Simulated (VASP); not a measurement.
# Sr8Ti7O24 (a cell with a defect) in VASP: a series of runs

Sr8Ti7O24 (a cell with a defect) is run at these levels: PBE; tasks: single point.

Everything below comes from runs of VASP 6.6.1. Logs are shortened: lines on timing, memory, paths and dates and some standing lists are left out, and cuts for length are marked.

## 1. The cell of the first run

The cell holds a defect, 39 atoms: a = 7.873 Å, b = 7.873 Å, c = 7.873 Å, α = 90.00°, β = 90.00°, γ = 90.00°.

## 2. Single point, PBE, collinear spin

INCAR reads:

```
PREC     = Accurate       # precision mode
ENCUT    = 520            # plane-wave cutoff, eV
EDIFF    = 1E-6           # SCF threshold, eV
ISMEAR   = -1             # smearing method
SIGMA    = 0.01           # smearing width, eV
LREAL    = Auto         
LASPH    = True           # aspherical terms in the spheres
NELM     = 200            # most SCF steps
ALGO     = Normal         # electronic algorithm
ISIF     = 2              # what is computed and relaxed
LWAVE    = False          # write WAVECAR
LCHARG   = True           # write CHGCAR
ISPIN    = 2              # spin polarisation
MAGMOM   = 0.026 0.026 0.026 0.026 0.026 0.026 0.026 0.026 0.026 0.026 0.026 0.026 0.026 0.026 0.026 0.026 0.026 0.026 0.026 0.026 0.026 0.026 0.026 0.026 0.026 0.026 0.026 0.026 0.026 0.026 0.026 0.026 0.026 0.026 0.026 0.026 0.026 0.026 0.026 # initial moments
LORBIT   = 11             # projections on sites
NUPDOWN  = 1.0            # fixed moment
LMAXMIX  = 4              # l up to which the mixer works
GGA      = PE             # functional
LELF     = True           # ELF
LVHAR    = True         
NBANDS   = 183            # bands
NELECT   = 311.0        
GGA_COMPAT= False
```

KPOINTS reads:

```
regular mesh
0
Gamma
  1 1 1
```

POSCAR reads:

```
Sr8Ti7O24
1.0
    7.8730892700      0.0000000000      0.0000000000
    0.0000000000      7.8730892700      0.0000000000
    0.0000000000      0.0000000000      7.8730892700
Sr Ti O
8 7 24
Direct
    0.0185012509      0.0290113566     -0.0428032743
    0.0145129816     -0.0144212768      0.5118128173
    0.0060948121      0.4988677081     -0.0155606009
   -0.0063823740      0.4901227292      0.4917779879
    0.4750270030      0.0079191278     -0.0266086148
    0.4836374731     -0.0087697469      0.5095025424
    0.4966102715      0.4478827661     -0.0049890200
    0.4906320591      0.4690170368      0.5015808744
    0.2331241190      0.2351342575      0.2550169230
    0.2443636715      0.7302363536      0.7316551105
    0.2395146219      0.7420370581      0.2368408303
    0.7466118824      0.2202810029      0.2438697104
    0.7538878065      0.2354163577      0.7269329489
    0.7368131874      0.7468366988      0.2237068500
    0.7364262999      0.7340535337      0.7373952969
    0.2412303398      0.0049792399      0.3006241793
    0.2661210775      0.2250455875      0.0265111944
   -0.0017578868      0.2853036366      0.2339085633
    0.2388068947     -0.0198845707      0.7292775178
    0.2339114847      0.2982617013      0.4872849613
   -0.0149697274      0.2870395499      0.7633811575
    0.2864122230      0.5132154433      0.2236491852
    0.2256354449      0.7951848106      0.0135795488
    0.0132030765      0.7371734018      0.2933820411
    0.2768143387      0.5204904783      0.8065315637
    0.2964038537      0.7175793143      0.5037251407
    0.0050416042      0.7245133142      0.7258664044
    0.7830616152      0.0028897170      0.3009614039
    0.7411446511      0.2210705278      0.0099128814
    0.5106779388      0.2405345519      0.2721772771
    0.7848511287      0.0019668264      0.7283990824
    0.7632528724      0.2921160832      0.4977984963
    0.5205900580      0.2310409469      0.7378712219
    0.7339138173      0.5167409971      0.2250305997
    0.8026390637      0.7916421098      0.0068358173
    0.5101128493      0.7997629373      0.2278460130
    0.7308323077      0.5076834344      0.7943232682
    0.7286754669      0.7259911331      0.5082184214
    0.5130612472      0.7812486038      0.7802779556
```

Potentials or basis: VASP PAW PBE potentials, release 64 (Sr_sv, Ti_sv, O).

On the command line:

```sh
$ cat potpaw_PBE.64/Sr_sv/POTCAR potpaw_PBE.64/Ti_sv/POTCAR potpaw_PBE.64/O/POTCAR > POTCAR
$ mpirun -np 1 vasp_gam > vasp.out
```

OUTCAR:

```text
PREC = Accurate
   ENCUT = 520
   EDIFF = 1E-6
   ISMEAR = -1
   LREAL = Auto
   LASPH = True
   NELM = 200
   ISIF = 2
   ISPIN = 2
   LORBIT = 11
   NUPDOWN = 1.0
   GGA = PE
   NELECT = 311.0

 ion  position               nearest neighbor table
   1  0.019  0.029  0.957-  23 2.50  19 2.53  17 2.55  21 2.55  35 2.56  31 2.58  29 2.69  18 2.97
                            27 3.01  13 3.20  16 3.23  28 3.29   9 3.31  10 3.44  12 3.46  24 3.51
   2  0.015  0.986  0.512-  16 2.44  19 2.46  28 2.47  31 2.49  24 2.60  27 2.66  20 3.01  38 3.04
                            26 3.06  21 3.10  32 3.12  10 3.21  18 3.22   9 3.30  13 3.31  11 3.39
   3  0.006  0.499  0.984-  21 2.42  25 2.56  18 2.59  37 2.63  27 2.70  35 2.81  34 2.86  22 2.90
                            23 2.91  17 2.99  29 3.03  24 3.07  10 3.29  11 3.32  15 3.42  14 3.44
   4  0.994  0.490  0.492-  32 2.39  20 2.42  24 2.50  18 2.59  27 2.61  21 2.67  38 2.80  34 2.94
                            26 2.98  22 3.13  37 3.16  13 3.32  10 3.32   9 3.33  25 3.34  15 3.40
   5  0.475  0.008  0.973-  39 2.36  17 2.41  33 2.58  23 2.60  36 2.60  19 2.68  29 2.70  30 2.99
                            35 3.10  31 3.11  16 3.17  10 3.42   9 3.43  13 3.43  12 3.45   7 3.47
   6  0.484  0.991  0.510-  16 2.52  19 2.59  26 2.61  33 2.62  36 2.69  39 2.71  30 2.72  38 2.84
                            28 2.87  31 2.93  20 3.12  32 3.24  10 3.29  13 3.34  15 3.36   9 3.40
   7  0.497  0.448  0.995-  25 2.35  37 2.47  22 2.50  17 2.54  29 2.63  33 2.65  34 2.66  30 2.73
                            39 3.12  12 3.31  36 3.32   9 3.36  13 3.37  23 3.47   5 3.47  14 3.52
   8  0.491  0.469  0.502-  20 2.43  26 2.48  30 2.55  32 2.56  33 2.65  22 2.74  38 2.76  34 2.92
                            25 2.96  37 3.00  13 3.29  39 3.30   9 3.36  10 3.36  36 3.38  15 3.40
   9  0.233  0.235  0.255-  17 1.82  16 1.85  20 1.90  18 1.90  30 2.19  22 2.24   2 3.30   1 3.31
[... 23 lines left out ...]
  26  0.296  0.718  0.504-  10 1.84  11 2.16   8 2.48   6 2.61   4 2.98   2 3.06
  27  0.005  0.725  0.726-  10 1.89  15 2.12   4 2.61   2 2.66   3 2.70   1 3.01
  28  0.783  0.003  0.301-  12 1.79  14 2.14   2 2.47   6 2.87   1 3.29   5 3.54
  29  0.741  0.221  0.010-  12 1.84  13 2.23   7 2.63   1 2.69   5 2.70   3 3.03
  30  0.511  0.241  0.272-  12 1.88   9 2.19   8 2.55   6 2.72   7 2.73   5 2.99
  31  0.785  0.002  0.728-  13 1.85  15 2.14   2 2.49   1 2.58   6 2.93   5 3.11
  32  0.763  0.292  0.498-  13 1.86  12 2.08   4 2.39   8 2.56   2 3.12   6 3.24
  33  0.521  0.231  0.738-  13 1.84   5 2.58   6 2.62   8 2.65   7 2.65
  34  0.734  0.517  0.225-  14 1.81  12 2.34   7 2.66   3 2.86   8 2.92   4 2.94
  35  0.803  0.792  0.007-  14 1.82  15 2.23   1 2.56   3 2.81   5 3.10
  36  0.510  0.800  0.228-  14 1.83  11 2.18   5 2.60   6 2.69   7 3.32   8 3.38
  37  0.731  0.508  0.794-  15 1.84  13 2.22   7 2.47   3 2.63   8 3.00   4 3.16
  38  0.729  0.726  0.508-  15 1.81  14 2.25   8 2.76   4 2.80   6 2.84   2 3.04
  39  0.513  0.781  0.780-  15 1.83  10 2.19   5 2.36   6 2.71   7 3.12   8 3.30

  LATTYP: Found a simple cubic cell.
 ALAT       =     7.8730892700

  Lattice vectors:

 A1 = (   7.8730892700,   0.0000000000,   0.0000000000)
 A2 = (   0.0000000000,   7.8730892700,   0.0000000000)
 A3 = (   0.0000000000,   0.0000000000,   7.8730892700)

Analysis of symmetry for initial positions (statically):
[... 251 lines left out ...]
      4     -52.6995      1.00000
      5     -52.6013      1.00000
      6     -52.4983      1.00000
[... 159 lines left out ...]
    166       7.3146      0.00000
    167       7.3581      0.00000
 Fermi energy:         3.4339875506

 spin component 2

 k-point     1 :       0.0000    0.0000    0.0000
  band No.  band energies     occupation
      1     -52.8980      1.00000
      2     -52.8096      1.00000
      3     -52.7921      1.00000
      4     -52.7000      1.00000
      5     -52.6104      1.00000
      6     -52.5033      1.00000
[... 159 lines left out ...]
    166       7.3128      0.00000
    167       7.3600      0.00000
 [bands above 167 left out]

------------------------ aborting loop because EDIFF is reached ----------------------------------------

  FORCE on cell =-STRESS in cart. coord.  units (eV):
  Direction    XX          YY          ZZ          XY          YZ          ZX
  --------------------------------------------------------------------------------------
  -------------------------------------------------------------------------------------
  Total       44.7007557     46.0474810     45.9880247     -1.6657880      2.7294977      2.6138792
  in kB      146.7539909    151.1753325    150.9801355     -5.4688346      8.9610269      8.5814479
  external PRESSURE =     149.6364863 kB  Pullay stress =       0.0000000 kB

 VOLUME and BASIS-vectors are now :
 -----------------------------------------------------------------------------
  energy-cutoff  :      520.00
  volume of cell :      488.02
      direct lattice vectors                 reciprocal lattice vectors
     7.873089270  0.000000000  0.000000000     0.127014945  0.000000000  0.000000000
     0.000000000  7.873089270  0.000000000     0.000000000  0.127014945  0.000000000
     0.000000000  0.000000000  7.873089270     0.000000000  0.000000000  0.127014945

 POSITION                                       TOTAL-FORCE (eV/Angst)
 -----------------------------------------------------------------------------------
      0.14566      0.22841      7.53610        -0.024241     -0.015044     -0.021492
      0.11426      7.75955      4.02955        -0.063115      0.171938     -0.017557
      0.04798      3.92763      7.75058         0.027739     -0.048534     -0.027705
      7.82284      3.85878      3.87181         0.192648     -0.015089      0.174929
      3.73993      0.06235      7.66360         0.062088      0.021727      0.050015
      3.80772      7.80404      4.01136         0.029126      0.032212     -0.033898
[... 31 lines left out ...]
      5.73693      5.71579      4.00125         0.005623     -0.031825     -0.087887
      4.03938      6.15084      6.14320        -0.109800     -0.112555      0.017799
 -----------------------------------------------------------------------------------
    total drift:                               -0.002561      0.004712     -0.027666

  FREE ENERGIE OF THE ION-ELECTRON SYSTEM (eV)
  ---------------------------------------------------
  free  energy   TOTEN  =      -286.5200917546 eV

  energy  without entropy=     -286.5196099009  energy(sigma->0) =     -286.51985083

 total charge

# of ion       s       p       d       tot
------------------------------------------
    1        2.008   5.816   0.258   8.082
    2        2.010   5.825   0.266   8.102
    3        2.003   5.806   0.237   8.047
    4        2.009   5.822   0.269   8.101
    5        2.010   5.820   0.268   8.098
    6        2.003   5.808   0.234   8.044
[... 31 lines left out ...]
   38        1.569   3.480   0.000   5.048
   39        1.567   3.512   0.000   5.079
--------------------------------------------------
tot         69.366 174.516  15.546 259.428

 magnetization (x)

# of ion       s       p       d       tot
------------------------------------------
    1       -0.000  -0.000  -0.002  -0.002
    2       -0.000  -0.000  -0.002  -0.002
    3       -0.000  -0.000  -0.001  -0.001
    4       -0.000  -0.000  -0.002  -0.002
    5       -0.000   0.000  -0.001  -0.001
    6       -0.000   0.000   0.000   0.000
[... 31 lines left out ...]
   38       -0.000   0.000   0.000   0.000
   39        0.000   0.008   0.000   0.008
--------------------------------------------------
tot          0.011   0.891  -0.051   0.851
```

Run time: 7.9 min. Hardware: 1 thread of Intel Xeon Platinum 8375C at 2.90GHz (Ice Lake), shared host; peak memory 0.66 GiB.

Results:

* Free energy: -286.5201 eV
* Largest force: 0.811 eV/Å
* Net moment: 1.00 μB per cell
* Site moments: Sr -0.00, +0.00 (each value once); Ti -0.01, -0.00 (each value once); O +0.00, +0.06, +0.15, +0.22, +0.14, +0.05, +0.02, +0.04, +0.03, +0.01, +0.07 (each value once) μB
* Valence electrons inside the program's atomic spheres: Sr 8.08, 8.10, 8.05, 8.04, 8.11, 8.07 (each value once); Ti 10.51, 10.54, 10.46, 10.53, 10.47 (each value once); O 5.08, 5.06, 5.07, 5.02, 5.00, 5.05, 5.09, 5.04 (each value once)

Forces in eV/Å, atoms in the order of the input:
```
Sr  -0.024 -0.015 -0.021
Sr  -0.063  0.172 -0.018
Sr   0.028 -0.049 -0.028
Sr   0.193 -0.015  0.175
Sr   0.062  0.022  0.050
Sr   0.029  0.032 -0.034
Sr  -0.026  0.064  0.001
Sr  -0.058 -0.040  0.110
Ti  -0.005 -0.011 -0.056
Ti   0.277  0.714  0.265
Ti   0.014  0.035  0.063
Ti   0.036  0.095  0.038
Ti  -0.037  0.009  0.065
Ti   0.050 -0.018  0.105
Ti   0.014  0.025  0.049
O    0.012 -0.069 -0.139
O    0.016  0.035 -0.079
O   -0.029  0.000 -0.008
O    0.016 -0.111  0.006
O    0.010 -0.211  0.008
O   -0.015 -0.179  0.020
O   -0.025 -0.087  0.048
O    0.009 -0.072 -0.151
O   -0.059  0.010  0.043
O   -0.079 -0.117 -0.183
O    0.060  0.065 -0.051
O   -0.018  0.143  0.024
O   -0.050 -0.012  0.005
O   -0.051 -0.026 -0.054
O   -0.047 -0.019 -0.025
O   -0.115 -0.062 -0.012
O   -0.016  0.009 -0.047
O   -0.082  0.023 -0.019
O    0.009 -0.114  0.007
O    0.026  0.010 -0.048
O   -0.038 -0.022 -0.037
O    0.081 -0.067 -0.004
O    0.006 -0.032 -0.088
O   -0.110 -0.113  0.018
```

Caveat: the k points lie up to 0.80 Å⁻¹ apart; the cell carries a net charge on a neutralising background, which shifts energy and pressure; the cell is charged against a uniform background, so pressure and absolute levels hang on convention; the total moment is fixed, so each spin has its own Fermi level and the state may be an excited one.

## 3. Single point, PBE, collinear spin

INCAR reads:

```
PREC = Accurate
ENCUT = 520
EDIFF = 1E-6
ISMEAR = -1
SIGMA = 0.01
LREAL = Auto
LASPH = True
NELM = 200
ALGO = Normal
ISIF = 2
LWAVE = False
LCHARG = False
ISPIN = 2
MAGMOM = 0.026 0.026 0.026 0.026 0.026 0.026 0.026 0.026 0.026 0.026 0.026 0.026 0.026 0.026 0.026 0.026 0.026 0.026 0.026 0.026 0.026 0.026 0.026 0.026 0.026 0.026 0.026 0.026 0.026 0.026 0.026 0.026 0.026 0.026 0.026 0.026 0.026 0.026 0.026
LORBIT = 11
NUPDOWN = 1.0
LMAXMIX = 4
GGA = PE
NBANDS = 183
NELECT = 311.0
GGA_COMPAT = False
```

KPOINTS reads:

```
Automatic mesh
0
Gamma
  1 1 1
```

POSCAR reads:

```
Sr8Ti7O24
1.0
    7.8730892700      0.0000000000      0.0000000000
    0.0000000000      7.8730892700      0.0000000000
    0.0000000000      0.0000000000      7.8730892700
Sr Ti O
8 7 24
Direct
    0.0288417916      0.0167283763     -0.0177616429
    0.0387147903      0.0175927130      0.5200003276
    0.0200461337      0.4801860960     -0.0168727923
    0.0230962706      0.4868594612      0.5076866098
    0.5087247029      0.0070271018     -0.0159425348
    0.4847699383      0.0148044809      0.5220182141
    0.5033440958      0.4769857004     -0.0189417387
    0.4841894800      0.4826195753      0.5119839064
    0.2746174882      0.2414442330      0.2450520925
    0.2707077142      0.7487915858      0.7434052631
    0.2682484508      0.7386691298      0.2332835228
    0.7612536572      0.2315383374      0.2446983559
    0.7565367032      0.2448201632      0.7289749682
    0.7768418203      0.7473144020      0.2345395736
    0.7612076778      0.7410088721      0.7283076316
    0.2824121414      0.0041541508      0.2416313260
    0.2512734115      0.2686203506      0.0165818011
   -0.0055786234      0.2235557022      0.2536698025
    0.2555543232     -0.0124179971      0.7645434713
    0.2505447268      0.2502525924      0.4848806954
   -0.0126934926      0.2485067720      0.7587694989
    0.2066942142      0.5133862784      0.2633830164
    0.1968104192      0.7494875007      0.0094429261
   -0.0094193013      0.8009284264      0.3035774037
    0.2535487572      0.5174719682      0.7519145023
    0.2811281473      0.7623926002      0.5041516569
   -0.0059634787      0.7566726091      0.7187582670
    0.6960059529      0.0164559292      0.2910768469
    0.7428126113      0.2336958133      0.0095545722
    0.5021627298      0.3073733724      0.2546742367
    0.7444718076      0.0059510312      0.7208443605
    0.7582229536      0.3090616550      0.4997777702
    0.5187374181      0.2574586583      0.7443120228
    0.7883286709      0.5189727767      0.2174553014
    0.7803442574      0.8124923751      0.0115629325
    0.4942175640      0.7239247269      0.2130729047
    0.7567107136      0.5145178546      0.7967732595
    0.6999915549      0.7259090814      0.5076232293
    0.5018788514      0.7535659506      0.8026976176
```

Potentials or basis: VASP PAW PBE potentials, release 64 (Sr_sv, Ti_sv, O).

On the command line:

```sh
$ cat potpaw_PBE.64/Sr_sv/POTCAR potpaw_PBE.64/Ti_sv/POTCAR potpaw_PBE.64/O/POTCAR > POTCAR
$ mpirun -np 1 vasp_gam > vasp.out
```

It took 9.3 min on 1 thread of Intel Xeon Platinum 8375C at 2.90GHz (Ice Lake), shared host; peak memory 0.67 GiB.

The run converged. Its results:

```
Free energy                                           : -286.8826 eV
Largest force                                         : 0.117 eV/Å
Net moment                                            : 1.00 μB per cell
Site moments                                          : Sr -0.00, +0.00 (each value once); Ti -0.01, -0.00 (each value once); O +0.01, +0.10, +0.14, +0.02, +0.00, +0.12, -0.00, +0.15 (each value once) μB
Valence electrons inside the program's atomic spheres : Sr 8.06, 8.07, 8.05 (each value once); Ti 10.52, 10.50, 10.45, 10.44 (each value once); O 5.06, 5.03, 5.05, 5.07, 5.08, 5.02, 5.04 (each value once)
```

Forces in eV/Å, atoms in the order of the input:
```
Sr  -0.017  0.007  0.020
Sr  -0.022  0.009  0.001
Sr  -0.015  0.012  0.006
Sr  -0.017  0.020  0.020
Sr  -0.015  0.022  0.020
Sr  -0.005  0.002 -0.003
Sr  -0.013  0.017  0.015
Sr  -0.006  0.030  0.008
Ti  -0.038  0.017  0.028
Ti  -0.028  0.020  0.015
Ti  -0.055  0.053  0.058
Ti  -0.027  0.087  0.041
Ti  -0.009  0.035  0.041
Ti  -0.089  0.037  0.067
Ti  -0.030  0.050  0.076
O    0.001 -0.033 -0.003
O    0.008 -0.001 -0.061
O    0.058  0.001 -0.005
O    0.001  0.042  0.006
O    0.001  0.007  0.048
O    0.061  0.004 -0.004
O    0.011 -0.056 -0.016
O    0.006 -0.004 -0.061
O    0.071 -0.007 -0.005
O   -0.008 -0.065  0.006
O   -0.004 -0.008 -0.033
O    0.055 -0.006  0.001
O    0.004 -0.078 -0.007
O    0.005  0.003 -0.060
O    0.044 -0.016 -0.006
O    0.006 -0.039  0.001
O   -0.004 -0.009 -0.041
O   -0.051 -0.011  0.005
O   -0.003 -0.082 -0.002
O    0.002  0.001 -0.071
O    0.089 -0.004  0.001
O    0.001 -0.046 -0.014
O   -0.004  0.004 -0.085
O    0.032 -0.014 -0.010
```

Caveat: the k points lie up to 0.80 Å⁻¹ apart; the cell carries a net charge on a neutralising background, which shifts energy and pressure; the cell is charged against a uniform background, so pressure and absolute levels hang on convention; the total moment is fixed, so each spin has its own Fermi level and the state may be an excited one.
